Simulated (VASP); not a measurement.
Wanted: the native input for a VASP 6.6.1 run.

| Quantity | Value |
| --- | --- |
| Task | single point |
| Functional | PBE |
| Potentials or basis | VASP PAW PBE potentials, release 64 (Zr_sv, B) |
| Cutoff | 500 eV |
| k mesh | 15 × 15 × 12 |
| Occupations | gaussian, width 0.1 eV |
| Spin | no spin polarisation |
| Dipole correction | no |
| Further INCAR settings | ALGO = Normal; EDIFF = 1e-06; NBANDS = 16 |

The structure of ZrB2 lies in POSCAR:

```
ZrB2
1.0
    3.1709587121      0.0000000000      0.0000000000
   -1.5854793560      2.7461307990      0.0000000000
    0.0000000000      0.0000000000      3.5428376679
Zr B
1 2
Direct
    0.0000000000      0.0000000000      0.0000000000
    0.3333333333      0.6666666667      0.5000000000
    0.6666666667      0.3333333333      0.5000000000
```

One way to write it, as run:

INCAR

```
PREC = Accurate
ENCUT = 500
EDIFF = 1E-6
ISMEAR = 0
SIGMA = 0.1
LREAL = False
LASPH = True
NELM = 120
ALGO = Normal
ISIF = 2
LWAVE = False
LCHARG = False
GGA = PE
NBANDS = 16
GGA_COMPAT = False
```

KPOINTS

```
regular mesh
0
Gamma
  15 15 12
```

Potentials or basis: VASP PAW PBE potentials, release 64 (Zr_sv, B).

Command:

```console
$ cat potpaw_PBE.64/Zr_sv/POTCAR potpaw_PBE.64/B/POTCAR > POTCAR
$ mpirun -np 1 vasp_std > vasp.out
```

It gave:

```yaml
Pressure: 0.1 GPa
Band_gap_on_the_k_mesh: zero (bands 9 and 10 overlap by 1.01 eV)
```

Wall time 77 s on 1 thread of Intel Xeon 8481C (shared host), peak memory 0.21 GiB.
